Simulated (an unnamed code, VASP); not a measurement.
## Two plane-wave programs on MoS2

```
CELL_PARAMETERS angstrom
3.19224 0.00000 0.00000
-1.59612 2.76456 0.00000
0.00000 0.00000 13.37829
ATOMIC_POSITIONS crystal
Mo 0.66667 0.33333 0.25000
Mo 0.33333 0.66667 0.75000
S 0.66667 0.33333 0.63308
S 0.33333 0.66667 0.36692
S 0.66667 0.33333 0.86692
S 0.33333 0.66667 0.13308
```

Alike in both runs: task single point; functional PBE; dispersion D3(BJ); k mesh 6 × 6 × 2; occupations gaussian, width 0.1 eV; no spin polarisation.

|  | VASP | unnamed code |
| --- | --- | --- |
| version | VASP 6.6.1 | unnamed code |
| potentials or method | VASP PAW PBE potentials, release 64 (Mo_sv, S) | scalar-relativistic, plane waves, PAW |
| plane-wave cutoff (eV) | 520 | 420 |
| valence electrons in the cell | 52 | 52 |

|  | VASP | unnamed code | unnamed code less VASP |
| --- | --- | --- | --- |
| gap on the k mesh at the Fermi level (eV) | 1.22 | 1.21 | -0.014 |
| least direct gap on the mesh (eV) | 1.63 | 1.62 | -0.003 |
| pressure (GPa) | -3.8 | -3.7 | +0.11 |
| traceless stress, the component that is largest in VASP (GPa) | 0.43 | 0.46 | +0.032 |
| rms of the force components (eV/Å) | 0.054 | 0.048 | -0.0058 |

Atom by atom the forces differ by 0.006 eV/Å (rms over components).

Time and hardware:

|  | VASP | unnamed code |
| --- | --- | --- |
| wall time | not given | 0.58 s |
| run on | 1 core | 4 threads |
| processor | Intel Xeon Platinum 8488C (Sapphire Rapids) | Intel Xeon 6975P-C (Granite Rapids) |
| launch command | `mpirun -np 1 vasp_std > vasp.out` | `dft run input.yaml --threads 4 --pin off --max-ram 10240MiB --backend cpu --events-out ev --progress --plain --runs-dir out` |

Each run was timed once on a host shared with other jobs, which can slow it. A time includes anything else that the run computed. The unnamed code was a development build.
